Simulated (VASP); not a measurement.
# WC4 (Pm-3m) in VASP: single point with PBE

Aim: the single point of WC4 with PBE.

Program: VASP 6.6.1. These are calculated values, not measurements. Logs are shortened: lines on timing, memory, paths and dates and some standing lists are left out, and cuts for length are marked.

## 1. The cell of the first run

It takes space group Pm-3m (No. 221, cubic). Conventional cell: a = 4.055 Å, b = 4.055 Å, c = 4.055 Å, α = 90.00°, β = 90.00°, γ = 90.00°. W (site symmetry m-3m) has 20 C at 2.87 to 3.51 Å within 3.8 Å. Within 2.7 Å of C (site symmetry 4/mmm) lie 2 C at 2.03 Å. Within 2.7 Å of C (site symmetry m-3m) lie 6 C at 2.03 Å.

The cell was generated, and may not be a known phase.

## 2. Single point, PBE

INCAR

```
PREC = Accurate
ENCUT = 600
EDIFF = 1E-6
ISMEAR = 0
SIGMA = 0.1
LREAL = F
LASPH = T
NELM = 120
ALGO = Normal
ISIF = 2
LWAVE = F
LCHARG = F
GGA = PE
NBANDS = 23
GGA_COMPAT = F
```

KPOINTS

```
regular mesh
0
Gamma
  4 4 4
```

POSCAR

```
WC4
1.0
    4.0545519300      0.0000000000      0.0000000000
    0.0000000000      4.0545519300      0.0000000000
    0.0000000000      0.0000000000      4.0545519300
W C
1 4
Direct
    0.5000000000      0.5000000000      0.5000000000
    0.5000000000      0.0000000000      0.0000000000
    0.0000000000      0.5000000000      0.0000000000
    0.0000000000      0.0000000000      0.5000000000
    0.0000000000      0.0000000000      0.0000000000
```

Potentials or basis: VASP PAW PBE potentials, release 64 (W_sv, C).

Launch:

```console
$ cat potpaw_PBE.64/W_sv/POTCAR potpaw_PBE.64/C/POTCAR > POTCAR
$ mpirun -np 1 vasp_std > vasp.out
```

OUTCAR:

```text
PREC = Accurate
   ENCUT = 600
   EDIFF = 1E-6
   ISMEAR = 0
   LREAL = F
   LASPH = T
   NELM = 120
   ISIF = 2
   GGA = PE

 ion  position               nearest neighbor table
   1  0.500  0.500  0.500-
   2  0.500  0.000  0.000-   5 2.03   5 2.03
   3  0.000  0.500  0.000-   5 2.03   5 2.03
   4  0.000  0.000  0.500-   5 2.03   5 2.03
   5  0.000  0.000  0.000-   2 2.03   3 2.03   4 2.03   4 2.03   3 2.03   2 2.03

  LATTYP: Found a simple cubic cell.
 ALAT       =     4.0545519300

  Lattice vectors:

 A1 = (   4.0545519300,   0.0000000000,   0.0000000000)
 A2 = (   0.0000000000,   4.0545519300,   0.0000000000)
 A3 = (   0.0000000000,   0.0000000000,   4.0545519300)

Analysis of symmetry for initial positions (statically):
=====================================================================
 Subroutine PRICEL returns:
 Original cell was already a primitive cell.

 Routine SETGRP: Setting up the symmetry group for a
 simple cubic supercell.

 Subroutine GETGRP returns: Found 48 space group operations
 (whereof 48 operations were pure point group operations)
 out of a pool of 48 trial point group operations.

The static configuration has the point symmetry O_h .

Analysis of symmetry for dynamics (positions and initial velocities):
=====================================================================
 Subroutine PRICEL returns:
 Original cell was already a primitive cell.

 Routine SETGRP: Setting up the symmetry group for a
 simple cubic supercell.

 Subroutine GETGRP returns: Found 48 space group operations
 (whereof 48 operations were pure point group operations)
 out of a pool of 48 trial point group operations.

The dynamic configuration has the point symmetry O_h .

 Subroutine INISYM returns: Found 48 space group operations
 (whereof 48 operations are pure point group operations),
 and found     1 'primitive' translations

----------------------------------------------------------------------------------------

                                     Primitive cell

  volume of cell :      66.6544

  direct lattice vectors                    reciprocal lattice vectors
     4.054551930  0.000000000  0.000000000     0.246636377  0.000000000  0.000000000
     0.000000000  4.054551930  0.000000000     0.000000000  0.246636377  0.000000000
[... 75 lines left out ...]
   NELM   =    120;   NELMIN=  2; NELMDL= -5     # of ELM steps
   EDIFF  = 0.1E-05   stopping-criterion for ELM
   LREAL  =      F    real-space projection
   EDIFFG = 0.1E-04   stopping-criterion for IOM
   NSW    =      0    number of steps for IOM
   IBRION =     -1    ionic relax: 0-MD 1-quasi-New 2-CG
   NFREE  =      0    steps in history (QN), initial steepest desc. (CG)
   ISIF   =      2    stress and relaxation
   ISYM   =      2    0-nonsym 1-usesym 2-fastsym
   POTIM  = 0.5000    time-step for ionic-motion
   TEBEG  =    0.0;   TEEND  =   0.0 temperature during run
   PSTRESS=    0.0 pullay stress
   NELECT =      30.0000    total number of electrons
   NUPDOWN=      -1.0000    fix difference up-down
   EMIN   =  10.00;   EMAX   =-10.00  energy-range for DOS
   EFERMI =   0.00;   METHOD = LEGACY
   ISMEAR =     0;   SIGMA  =   0.10  broadening in eV -4-tet -1-fermi 0-gaus
   EFERMI_NEDOS =   21; number of points for ismear=-14 and -15
   IALGO  =     38    algorithm
   IMIX   =      4    mixing-type and parameters
     AMIX     =   0.40;   BMIX     =  1.00
     AMIX_MAG =   1.60;   BMIX_MAG =  1.00
  volume/ion in A,a.u.               =      13.33        89.96
  Fermi-wavevector in a.u.,A,eV,Ry     =   1.254601  2.370853 21.415901  1.574024
  Thomas-Fermi vector in A             =   2.388398
   LORBIT       =      0    0 simple, 1 ext, 2 COOP (PROOUT), +10 PAW based schemes
   GGA     = PE    functional components
   LHFCALC =     F    Hartree Fock is set to
   AEXX    =    0.0000 exact exchange contribution
   IVDW    =     0    specifies the selected vdW correction
   LEPSILON=     F    determine dielectric tensor
   LRPA    =     F    only Hartree local field effects (RPA)
 non-spin polarized calculation
 Gauss-broadening in eV      SIGMA  =   0.10
  energy-cutoff  :      600.00
  volume of cell :       66.65
 maximum number of plane-waves:      2272
   NGX = 17   NGY = 17   NGZ = 17

 number of electron      29.9999998 magnetization

 Free energy of the ion-electron system (eV)
  ---------------------------------------------------
  ext. energy  EPLUGINS =         0.00000000
  ---------------------------------------------------
  free energy    TOTEN  =       -30.38595149 eV

  energy without entropy =      -30.36281618  energy(sigma->0) =      -30.37438383

 E-fermi :   4.2295     XC(G=0): -10.9820

 val. band max:        4.2192643964   @ k =   0.0000   0.0000   0.0000
 cond. band min:       4.2616624149   @ k =   0.2500   0.0000   0.0000
 fundamental gap:      0.0423980185
 Fermi energy:         4.2295066122

 k-point     1 :       0.0000    0.0000    0.0000
  band No.  band energies     occupation
      1     -71.0917      2.00000
      2     -35.0851      2.00000
      3     -35.0851      2.00000
      4     -35.0851      2.00000
      5      -9.5633      2.00000
      6      -3.4449      2.00000
[... 249 lines left out ...]
     22       6.7321      0.00000
     23       7.5355      0.00000

------------------------ aborting loop because EDIFF is reached ----------------------------------------

  FORCE on cell =-STRESS in cart. coord.  units (eV):
  Direction    XX          YY          ZZ          XY          YZ          ZX
  --------------------------------------------------------------------------------------
  -------------------------------------------------------------------------------------
  Total      -18.8809473    -18.8809473    -18.8809473      0.0000000      0.0000000     -0.0000000
  in kB     -453.8431245   -453.8431245   -453.8431245      0.0000000      0.0000000     -0.0000000
  external PRESSURE =    -453.8431245 kB  Pullay stress =       0.0000000 kB

 VOLUME and BASIS-vectors are now :
 -----------------------------------------------------------------------------
  energy-cutoff  :      600.00
  volume of cell :       66.65
      direct lattice vectors                 reciprocal lattice vectors
     4.054551930  0.000000000  0.000000000     0.246636377  0.000000000  0.000000000
     0.000000000  4.054551930  0.000000000     0.000000000  0.246636377  0.000000000
     0.000000000  0.000000000  4.054551930     0.000000000  0.000000000  0.246636377

 POSITION                                       TOTAL-FORCE (eV/Angst)
 -----------------------------------------------------------------------------------
      2.02728      2.02728      2.02728         0.000000      0.000000      0.000000
      2.02728      0.00000      0.00000         0.000000      0.000000      0.000000
      0.00000      2.02728      0.00000         0.000000      0.000000      0.000000
      0.00000      0.00000      2.02728         0.000000      0.000000      0.000000
      0.00000      0.00000      0.00000         0.000000      0.000000      0.000000
 -----------------------------------------------------------------------------------
    total drift:                                0.000000      0.000000     -0.000000

  FREE ENERGIE OF THE ION-ELECTRON SYSTEM (eV)
  ---------------------------------------------------
  free  energy   TOTEN  =       -30.3859514917 eV

  energy  without entropy=      -30.3628161776  energy(sigma->0) =      -30.37438383
```

OSZICAR:

```text
N       E                     dE             d eps       ncg     rms          rms(c)
DAV:   1     0.209655538973E+03    0.20966E+03   -0.17415E+04   492   0.142E+03
DAV:   2    -0.232329492449E+02   -0.23289E+03   -0.21988E+03   530   0.351E+02
DAV:   3    -0.364740569280E+02   -0.13241E+02   -0.12563E+02   590   0.711E+01
DAV:   4    -0.367675410582E+02   -0.29348E+00   -0.29118E+00   557   0.107E+01
DAV:   5    -0.367765672925E+02   -0.90262E-02   -0.90175E-02   622   0.165E+00    0.137E+01
DAV:   6    -0.403235830938E+02   -0.35470E+01   -0.32928E+01   532   0.309E+01    0.222E+01
DAV:   7    -0.310382422520E+02    0.92853E+01   -0.50635E+01   552   0.280E+01    0.496E+00
DAV:   8    -0.306599307458E+02    0.37831E+00   -0.13833E+00   554   0.608E+00    0.321E+00
DAV:   9    -0.304051878611E+02    0.25474E+00   -0.66717E-01   610   0.404E+00    0.121E+00
DAV:  10    -0.303946629023E+02    0.10525E-01   -0.46413E-02   498   0.134E+00    0.103E+00
DAV:  11    -0.303875024778E+02    0.71604E-02   -0.12778E-02   571   0.540E-01    0.459E-01
DAV:  12    -0.303860823827E+02    0.14201E-02   -0.39810E-03   488   0.352E-01    0.115E-01
DAV:  13    -0.303859560951E+02    0.12629E-03   -0.22466E-04   576   0.112E-01    0.551E-02
DAV:  14    -0.303859566186E+02   -0.52350E-06   -0.49006E-05   527   0.445E-02    0.133E-02
DAV:  15    -0.303859517216E+02    0.48970E-05   -0.11527E-05   646   0.182E-02    0.666E-03
DAV:  16    -0.303859514917E+02    0.22990E-06   -0.34055E-06   534   0.884E-03
   1 F= -.30385951E+02 E0= -.30374384E+02  d E =-.231353E-01
```

stdout:

```text
POSCAR found type information on POSCAR W C
 POSCAR found :  2 types and       5 ions
 scaLAPACK will be used
 LDA part: xc-table for (Slater+PW92), standard interpolation
 POSCAR, INCAR and KPOINTS ok, starting setup
 FFT: planning ... GRIDC
 FFT: planning ... GRID_SOFT
 FFT: planning ... GRID
 WAVECAR not read
 entering main loop
```

Wall time 14 s (1 thread of Intel Xeon (Emerald Rapids), shared host); peak memory 0.18 GiB.

Results:

* Free energy: -30.3860 eV
* Pressure: -45.4 GPa
* Band gap on the k mesh: zero (bands 15 and 16 overlap by 1.10 eV)

Levels at points of the mesh, in eV from the Fermi level:
```
           k point  band 12  band 13  band 14  band 15  band 16  band 17  band 18  band 19
(0.00, 0.00, 0.00)    -0.17    -0.17    -0.01    -0.01    -0.01     0.79     0.79     0.79
(0.50, 0.00, 0.00)    -1.86    -0.88    -0.88    -0.48    -0.48     0.08     0.22     2.88
(0.50, 0.50, 0.00)    -2.21    -0.45    -0.45     0.09     0.49     0.55     1.89     3.08
(0.50, 0.50, 0.50)     0.59     0.59     0.59     0.60     0.60     1.10     1.95     1.95
```

Caveat: the k points lie up to 0.39 Å⁻¹ apart, too coarse for converged energies and pressures of a metal; spin-orbit coupling is left out, which moves the levels of the heavy elements.

The gap in the log of VASP goes by the Fermi energy; the results here count the filled bands.